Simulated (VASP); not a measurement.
FeSi2: single point with PBEsol

The system is FeSi2.

```
CELL_PARAMETERS angstrom
2.62132 0.00000 0.00000
0.00000 2.62132 0.00000
0.00000 0.00000 5.03949
ATOMIC_POSITIONS crystal
Fe 0.00000 0.00000 0.00000
Si 0.50000 0.50000 0.27355
Si 0.50000 0.50000 0.72645
```

- Program: VASP 6.6.1
- Task: single point
- Functional: PBEsol
- Potentials or basis: VASP PAW PBE potentials, release 64 (Fe, Si)
- Cutoff: 520 eV
- k mesh: 16 × 16 × 8
- Occupations: gaussian, width 0.1 eV
- Spin: no spin polarisation
- Dipole correction: no
- Further INCAR settings: ALGO = Normal; EDIFF = 1e-06; NBANDS = 15

```json
{"Pressure": "12.6 GPa", "Largest force": "0.031 eV/Å", "Band gap on the k mesh": "zero (bands 8 and 9 overlap by 0.50 eV)"}
```

Forces in eV/Å, atoms in the order of the input:
```
Fe   0.000  0.000  0.000
Si   0.000  0.000  0.031
Si   0.000  0.000 -0.031
```

Levels at points of the mesh, in eV from the Fermi level:
| k point | band 5 | band 6 | band 7 | band 8 | band 9 | band 10 | band 11 | band 12 |
| --- | --- | --- | --- | --- | --- | --- | --- | --- |
| (0.00, 0.00, 0.00) | -1.87 | -1.58 | -1.58 | -0.60 | 5.00 | 5.00 | 6.69 | 7.21 |
| (0.50, 0.00, 0.00) | -4.04 | -3.48 | -2.15 | -1.15 | 0.09 | 1.71 | 2.37 | 8.03 |
| (0.50, 0.50, 0.00) | -4.61 | -3.26 | -2.50 | 0.27 | 1.06 | 2.69 | 2.93 | 2.93 |
| (0.00, 0.00, 0.50) | -2.59 | -1.63 | -1.63 | -0.60 | 2.69 | 6.26 | 6.26 | 6.34 |
| (0.50, 0.00, 0.50) | -3.43 | -2.67 | -2.15 | -1.16 | 0.74 | 2.53 | 4.80 | 5.23 |
| (0.50, 0.50, 0.50) | -3.33 | -3.33 | -1.98 | 0.26 | 0.26 | 0.27 | 0.92 | 3.41 |

Run time: 2.9 min on 1 thread of Intel Xeon 8259CL, on a shared host, peak memory 0.24 GiB.

Caveat: the cell stands under pressure; the PAW data sets were made with another functional, which shifts forces and pressure a little; the run has no spin polarisation. Spin polarisation is off, so any magnetic state and its effect on volume and gap are missing.
